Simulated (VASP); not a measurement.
Set up this calculation in VASP 6.6.1, as the native input.

* Task: single point
* Functional: PBE
* Potentials or basis: VASP PAW PBE potentials, release 64 (Ta_pv, Si)
* Cutoff: 520 eV
* k mesh: 11 × 11 × 7
* Occupations: fermi-dirac, width 0.05 eV
* Spin: no spin polarisation
* Dipole correction: no
* Further INCAR settings: ALGO = Normal; EDIFF = 1e-06; NBANDS = 38

The structure of TaSi2 lies in POSCAR:

```
TaSi2
1.0
    4.7839004637      0.0000000000      0.0000000000
   -2.3919502318      4.1429793307      0.0000000000
    0.0000000000      0.0000000000      6.7014000000
Ta Si
3 6
Direct
    0.5000000000      0.0000000000      0.0000000000
    0.5000000000      0.5000000000      0.6666666667
    0.0000000000      0.5000000000      0.3333333333
    0.1595340946      0.3190681893      0.0000000000
    0.8404659054      0.1595340946      0.6666666667
    0.6809318107      0.8404659054      0.3333333333
    0.8404659054      0.6809318107      0.0000000000
    0.1595340946      0.8404659054      0.6666666667
    0.3190681893      0.1595340946      0.3333333333
```

This cell differs from its parent crystal: z stretched by +2 %, then relaxed in part.

These files were run (other wordings do the same):

INCAR

```
PREC = Accurate ; ENCUT = 520
EDIFF = 1E-6 ; ISMEAR = -1
SIGMA = 0.05 ; LREAL = False
LASPH = True ; NELM = 60
ALGO = Normal ; ISIF = 2
LWAVE = False ; LCHARG = False
GGA = PE ; NBANDS = 38
```

KPOINTS

```
Automatic mesh
0
Gamma
  11 11 7
```

Potentials or basis: VASP PAW PBE potentials, release 64 (Ta_pv, Si).

Launch:

```bash
$ cat potpaw_PBE.64/Ta_pv/POTCAR potpaw_PBE.64/Si/POTCAR > POTCAR
$ mpirun -np 1 vasp_std > vasp.out
```

Results of the run:

```yaml
Pressure: -1.5 GPa
Largest_force: 0.007 eV/Å
Band_gap_on_the_k_mesh: zero (an odd number of electrons rules out a gap without spin polarisation)
```

Caveat: the cell differs from its parent crystal (z stretched by +2 %, then relaxed in part); the stress differs along the axes, from -6 to 1 GPa; spin-orbit coupling is left out, which moves the levels of the heavy elements; an odd number of electrons without spin polarisation forces a metal; a magnetic or distorted state may lie lower.

Run time: 2.5 min on 1 thread of Intel(R) Xeon(R) 6975P-C (Granite Rapids), on a shared host, peak memory 0.4 GiB.
